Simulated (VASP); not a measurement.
# PtS2 in VASP: further runs

PtS2 is run at these levels: PBE+D3(BJ); tasks: single point.

All numbers are computed with VASP 6.6.1; they aren't measurements. Logs are shortened: lines on timing, memory, paths and dates and some standing lists are left out, and cuts for length are marked.

## (1) The cell of the first run

The cell holds a slab with vacuum, 3 atoms: a = 3.600 Å, b = 3.600 Å, c = 32.000 Å, α = 90.00°, β = 90.00°, γ = 120.00°.

## (2) Single point, PBE+D3(BJ)

File INCAR:

```
ALGO = Normal
DIPOL = 0.5 0.5 0.500
EDIFF = 1E-6
ENCUT = 400
GGA = PE
GGA_COMPAT = F
IDIPOL = 3
ISIF = 2
ISMEAR = 0
IVDW = 12
LASPH = T
LCHARG = T
LDIPOL = T
LELF = T
LREAL = F
LVACPOTAV = T
LVHAR = T
LWAVE = F
NBANDS = 18
NELM = 120
NELMDL = -8
PREC = Accurate
SIGMA = 0.1
```

File KPOINTS:

```
k-points
0
Gamma
  15 15 1
```

File POSCAR:

```
PtS2
1.0
    3.6000000000      0.0000000000      0.0000000000
   -1.8000000000      3.1176914536      0.0000000000
    0.0000000000      0.0000000000     32.0000000000
Pt S
1 2
Direct
    0.0000000000      0.0000000000      0.5000000000
    0.3333333333      0.6666666667      0.5423750000
    0.3333333333      0.6666666667      0.4576250000
```

Potentials or basis: VASP PAW PBE potentials, release 64 (Pt, S).

Started as:

```bash
cat potpaw_PBE.64/Pt/POTCAR potpaw_PBE.64/S/POTCAR > POTCAR
mpirun -np 1 vasp_std > vasp.out
```

OUTCAR:

```text
EDIFF = 1E-6
   ENCUT = 400
   GGA = PE
   ISIF = 2
   ISMEAR = 0
   IVDW = 12
   LASPH = T
   LREAL = F
   NELM = 120
   NELMDL = -8
   PREC = Accurate
 IVDW          = 12

 ion  position               nearest neighbor table
   1  0.000  0.000  0.500-   2 2.48   3 2.48   2 2.48   3 2.48   2 2.48   3 2.48
   2  0.333  0.667  0.542-   1 2.48   1 2.48   1 2.48   3 2.71
   3  0.333  0.667  0.458-   1 2.48   1 2.48   1 2.48   2 2.71

  LATTYP: Found a hexagonal cell.
 ALAT       =     3.6000000000
 C/A-ratio  =     8.8888888889

  Lattice vectors:

 A1 = (   3.6000000000,   0.0000000000,   0.0000000000)
 A2 = (  -1.8000000000,   3.1176914536,   0.0000000000)
 A3 = (   0.0000000000,   0.0000000000,  32.0000000000)

Analysis of symmetry for initial positions (statically):
=====================================================================
 Subroutine PRICEL returns:
 Original cell was already a primitive cell.

 Routine SETGRP: Setting up the symmetry group for a
 hexagonal supercell.

 Subroutine GETGRP returns: Found 12 space group operations
 (whereof 12 operations were pure point group operations)
 out of a pool of 24 trial point group operations.

The static configuration has the point symmetry D_3h.

Analysis of symmetry for dynamics (positions and initial velocities):
=====================================================================
 Subroutine PRICEL returns:
 Original cell was already a primitive cell.

 Routine SETGRP: Setting up the symmetry group for a
 hexagonal supercell.

 Subroutine GETGRP returns: Found 12 space group operations
 (whereof 12 operations were pure point group operations)
 out of a pool of 24 trial point group operations.

The dynamic configuration has the point symmetry D_3h.

 Subroutine INISYM returns: Found 12 space group operations
 (whereof 12 operations are pure point group operations),
 and found     1 'primitive' translations

----------------------------------------------------------------------------------------

                                     Primitive cell

  volume of cell :     359.1581

  direct lattice vectors                    reciprocal lattice vectors
     3.600000000  0.000000000  0.000000000     0.277777778  0.160375075  0.000000000
    -1.800000000  3.117691454  0.000000000     0.000000000  0.320750150  0.000000000
     0.000000000  0.000000000 32.000000000     0.000000000  0.000000000  0.031250000

  length of vectors
     3.600000000  3.600000000 32.000000000     0.320750150  0.320750150  0.031250000

  position of ions in fractional coordinates (direct lattice)
     0.000000000  0.000000000  0.500000000
     0.333333333  0.666666667  0.542375000
     0.333333333  0.666666667  0.457625000

  ion indices of the primitive-cell ions
   primitive index   ion index
                 1           1
                 2           2
                 3           3

----------------------------------------------------------------------------------------

 KPOINTS: k-points

Automatic generation of k-mesh.
 Grid dimensions read from file:
 generate k-points for:   15   15    1

 Generating k-lattice:

  Cartesian coordinates                     Fractional coordinates (reciprocal lattice)
     0.018518519  0.010691672  0.000000000     0.066666667  0.000000000  0.000000000
     0.000000000  0.021383343  0.000000000     0.000000000  0.066666667  0.000000000
     0.000000000  0.000000000  0.031250000     0.000000000  0.000000000  1.000000000

  Length of vectors
     0.021383343  0.021383343  0.031250000

  Shift w.r.t. Gamma in fractional coordinates (k-lattice)
     0.000000000  0.000000000  0.000000000

 Subroutine IBZKPT returns following result:
 ===========================================

 Found     27 irreducible k-points:

 Following reciprocal coordinates:
            Coordinates               Weight
  0.000000  0.000000  0.000000      1.000000
  0.066667  0.000000  0.000000      6.000000
  0.133333 -0.000000  0.000000      6.000000
  0.200000  0.000000  0.000000      6.000000
  0.266667 -0.000000  0.000000      6.000000
  0.333333  0.000000  0.000000      6.000000
[... 16 lines left out ...]
  0.333333  0.200000  0.000000     12.000000
  0.400000  0.200000  0.000000      6.000000
 [... further k-points ...]
   k-points           NKPTS =     27   k-points in BZ     NKDIM =     27   number of bands    NBANDS=     18
   number of dos      NEDOS =    301   number of ions     NIONS =      3
   total plane-waves  NPLWV = 120960
   dimension x,y,z NGX =    24 NGY =   24 NGZ =  210
   dimension x,y,z NGXF=    48 NGYF=   48 NGZF=  420
   ions per type =               1   2
   NGX,Y,Z   is equivalent  to a cutoff of  11.08, 11.08, 10.91 a.u.
   NGXF,Y,Z  is equivalent  to a cutoff of  22.17, 22.17, 21.82 a.u.
 SYSTEM =  unknown system
   PREC   = accura    normal or accurate (medium, high low for compatibility)
   ISTART =      0    job   : 0-new  1-cont  2-samecut
   ICHARG =      2    charge: 1-file 2-atom 10-const
   ISPIN  =      1    spin polarized calculation?
   LNONCOLLINEAR =      F non collinear calculations
   LSORBIT =      F    spin-orbit coupling
   LASPH  =      T    aspherical Exc in radial PAW
   ENCUT  =  400.0 eV  29.40 Ry    5.42 a.u.   5.87  5.87 52.18*2*pi/ulx,y,z
   NELM   =    120;   NELMIN=  2; NELMDL= -8     # of ELM steps
   EDIFF  = 0.1E-05   stopping-criterion for ELM
   LREAL  =      F    real-space projection
   EDIFFG = 0.1E-04   stopping-criterion for IOM
   NSW    =      0    number of steps for IOM
   IBRION =     -1    ionic relax: 0-MD 1-quasi-New 2-CG
   NFREE  =      0    steps in history (QN), initial steepest desc. (CG)
   ISIF   =      2    stress and relaxation
   ISYM   =      2    0-nonsym 1-usesym 2-fastsym
   POTIM  = 0.5000    time-step for ionic-motion
   TEBEG  =    0.0;   TEEND  =   0.0 temperature during run
   PSTRESS=    0.0 pullay stress
   NELECT =      22.0000    total number of electrons
   NUPDOWN=      -1.0000    fix difference up-down
   EMIN   =  10.00;   EMAX   =-10.00  energy-range for DOS
   EFERMI =   0.00;   METHOD = LEGACY
   ISMEAR =     0;   SIGMA  =   0.10  broadening in eV -4-tet -1-fermi 0-gaus
   EFERMI_NEDOS =   21; number of points for ismear=-14 and -15
   IALGO  =     38    algorithm
   IMIX   =      4    mixing-type and parameters
     AMIX     =   0.40;   BMIX     =  1.00
     AMIX_MAG =   1.60;   BMIX_MAG =  1.00
  volume/ion in A,a.u.               =     119.72       807.91
  Fermi-wavevector in a.u.,A,eV,Ry     =   0.645338  1.219512  5.666296  0.416461
  Thomas-Fermi vector in A             =   1.712961
   LORBIT       =      0    0 simple, 1 ext, 2 COOP (PROOUT), +10 PAW based schemes
   GGA     = PE    functional components
   LHFCALC =     F    Hartree Fock is set to
   AEXX    =    0.0000 exact exchange contribution
   IVDW    =    12    specifies the selected vdW correction
   LEPSILON=     F    determine dielectric tensor
   LRPA    =     F    only Hartree local field effects (RPA)
 non-spin polarized calculation
 Gauss-broadening in eV      SIGMA  =   0.10
  energy-cutoff  :      400.00
  volume of cell :      359.16
 maximum number of plane-waves:      6560
 NGX is ok and might be reduce to    24
   NGX = 11   NGY = 11   NGZ =105

 dipolmoment           0.000000      0.000000      0.000000 electrons x Angstroem

 number of electron      22.0000000 magnetization

 dipolmoment           0.000000      0.000000     -0.000000 electrons x Angstroem

 Free energy of the ion-electron system (eV)
  ---------------------------------------------------
  ext. energy  EPLUGINS =         0.00000000
  ---------------------------------------------------
  free energy    TOTEN  =       -13.60350442 eV

  energy without entropy =      -13.58982405  energy(sigma->0) =      -13.59666424

 E-fermi :  -3.3154     XC(G=0):  -2.1115

 val. band max:       -3.3336644516   @ k =   0.2000   0.0667   0.0000
 cond. band min:      -3.3113824278   @ k =   0.1333   0.0667   0.0000
 fundamental gap:      0.0222820237
 Fermi energy:        -3.3154076681

 k-point     1 :       0.0000    0.0000    0.0000
  band No.  band energies     occupation
      1     -18.2083      2.00000
      2     -16.1643      2.00000
      3      -9.5447      2.00000
      4      -8.5683      2.00000
      5      -8.5683      2.00000
      6      -7.7297      2.00000
[... 10 lines left out ...]
     17       1.8891      0.00000
     18       2.1579      0.00000

 k-point     2 :       0.0667    0.0000    0.0000
  band No.  band energies     occupation
      1     -18.1701      2.00000
      2     -16.1519      2.00000
      3      -9.5033      2.00000
      4      -8.6291      2.00000
      5      -8.5248      2.00000
      6      -7.7712      2.00000
[... 10 lines left out ...]
     17       1.9570      0.00000
     18       2.2337      0.00000

 k-point     3 :       0.1333   -0.0000    0.0000
  band No.  band energies     occupation
      1     -18.0600      2.00000
      2     -16.1162      2.00000
      3      -9.3956      2.00000
      4      -8.7796      2.00000
      5      -8.3967      2.00000
      6      -7.8834      2.00000
[... 10 lines left out ...]
     17       2.1599      0.00000
     18       2.4482      0.00000

 k-point     4 :       0.2000    0.0000    0.0000
  band No.  band energies     occupation
      1     -17.8911      2.00000
      2     -16.0623      2.00000
      3      -9.3236      2.00000
      4      -8.8862      2.00000
      5      -8.1924      2.00000
      6      -8.0368      2.00000
[... 375 lines left out ...]
      4      -9.0004      2.00000
      5      -8.4613      2.00000
      6      -7.5432      2.00000
[... 10 lines left out ...]
     17       3.7102      0.00000
     18       4.3974      0.00000

 k-point    23 :       0.3333    0.2000    0.0000
  band No.  band energies     occupation
      1     -17.1528      2.00000
      2     -15.8298      2.00000
      3      -9.5796      2.00000
      4      -9.1573      2.00000
      5      -8.4199      2.00000
      6      -7.4443      2.00000
[... 10 lines left out ...]
     17       4.2791      0.00000
     18       4.5961      0.00000

 k-point    24 :       0.4000    0.2000    0.0000
  band No.  band energies     occupation
      1     -17.1115      2.00000
      2     -15.8169      2.00000
      3      -9.5717      2.00000
      4      -9.2122      2.00000
      5      -8.4289      2.00000
      6      -7.4133      2.00000
[... 10 lines left out ...]
     17       4.5294      0.00000
     18       4.6608      0.00000

 [... further k-points ...]

------------------------ aborting loop because EDIFF is reached ----------------------------------------

 vacuum level on the upper side and lower side of the slab       (xc-potential included)        -0.166        -0.166

 Edisp (eV)   -0.77660

 E8    (eV) :    -0.3334

  FORCE on cell =-STRESS in cart. coord.  units (eV):
  Direction    XX          YY          ZZ          XY          YZ          ZX
  --------------------------------------------------------------------------------------
  -------------------------------------------------------------------------------------
  Total      -3.07014    -3.07014    -1.39574     0.00000     0.00000     0.00000
  in kB     -13.69565   -13.69565    -6.22631     0.00000     0.00000     0.00000
  external pressure =      -11.21 kB  Pullay stress =        0.00 kB

 VOLUME and BASIS-vectors are now :
 -----------------------------------------------------------------------------
  energy-cutoff  :      400.00
  volume of cell :      359.16
      direct lattice vectors                 reciprocal lattice vectors
     3.600000000  0.000000000  0.000000000     0.277777778  0.160375075  0.000000000
    -1.800000000  3.117691454  0.000000000     0.000000000  0.320750150  0.000000000
     0.000000000  0.000000000 32.000000000     0.000000000  0.000000000  0.031250000

 POSITION                                       TOTAL-FORCE (eV/Angst)
 -----------------------------------------------------------------------------------
      0.00000      0.00000     16.00000         0.000000     -0.000000      0.000000
     -0.00000      2.07846     17.35600        -0.000000      0.000000     -0.503884
     -0.00000      2.07846     14.64400         0.000000     -0.000000      0.503884
 -----------------------------------------------------------------------------------
    total drift:                                0.000000     -0.000000     -0.000000

  FREE ENERGIE OF THE ION-ELECTRON SYSTEM (eV)
  ---------------------------------------------------
  free  energy   TOTEN  =       -14.3801059868 eV

  energy  without entropy=      -14.3664256232  energy(sigma->0) =      -14.37326581

 vacuum level on the upper side and lower side of the slab         1.851         1.851
```

Wall time 1.8 min (1 thread of Intel Xeon 8481C, shared host); peak memory 0.39 GiB.

What came out:

| Property | Result |
| --- | --- |
| Free energy | -14.3801 eV |
| Largest force | 0.504 eV/Å |
| Band gap on the k mesh | zero (bands 11 and 12 overlap by 0.41 eV) |
| Dispersion energy per atom | -0.259 eV |
| Work function of the upper face | 5.17 eV |
| Work function of the lower face | 5.17 eV |

Forces in eV/Å, atoms in the order of the input:
```
Pt   0.000  0.000  0.000
S    0.000  0.000 -0.504
S    0.000  0.000  0.504
```

Caveat: spin-orbit coupling is left out, which moves the levels of the heavy elements.

## (3) Single point, PBE+D3(BJ)

This run uses another cell than the first one.

File INCAR:

```
PREC = Accurate
ENCUT = 400
EDIFF = 1E-6
ISMEAR = 0
SIGMA = 0.1
LREAL = F
LASPH = T
NELM = 120
ALGO = Normal
ISIF = 2
LWAVE = F
LCHARG = T
LDIPOL = T
IDIPOL = 3
DIPOL = 0.5 0.5 0.500
GGA = PE
IVDW = 12
LELF = T
LVHAR = T
LVACPOTAV = T
NBANDS = 18
GGA_COMPAT = F
NELMDL = -8
```

File KPOINTS:

```
Automatic mesh
0
Gamma
  15 15 1
```

File POSCAR:

```
PtS2
1.0
    3.3710000000      0.0000000000      0.0000000000
   -1.6855000000      2.9193716362      0.0000000000
    0.0000000000      0.0000000000     32.0000000000
Pt S
1 2
Direct
    0.0000000000      0.0000000000      0.5000000000
    0.3333333333      0.6666666667      0.5423750000
    0.3333333333      0.6666666667      0.4576250000
```

Potentials or basis: VASP PAW PBE potentials, release 64 (Pt, S).

Started as:

```bash
cat potpaw_PBE.64/Pt/POTCAR potpaw_PBE.64/S/POTCAR > POTCAR
mpirun -np 1 vasp_std > vasp.out
```

Run time: 2.2 min. Hardware: 1 thread of Intel Xeon 8481C, shared host; peak memory 0.39 GiB.

Results (log left out):

| Item | Value |
| --- | --- |
| Free energy | -14.3813 eV |
| Largest force | 1.239 eV/Å |
| Band gap on the k mesh | zero (bands 11 and 12 overlap by 0.69 eV) |
| Dispersion energy per atom | -0.298 eV |

Forces in eV/Å, atoms in the order of the input:
```
Pt   0.000  0.000  0.000
S    0.000  0.000  1.239
S    0.000  0.000 -1.239
```

Levels at points of the mesh, in eV from the Fermi level:
```tsv
k point	band 7	band 8	band 9	band 10	band 11	band 12	band 13	band 14	band 15	band 16
(0.00, 0.00, 0.00)	-5.18	-2.58	-1.85	0.35	0.35	0.84	0.84	3.27	4.61	4.73
```

Caveat: spin-orbit coupling is left out, which moves the levels of the heavy elements.

(Part 1 of 2 ends here.)

The gap in the log of VASP goes by the Fermi energy; the results here count the filled bands.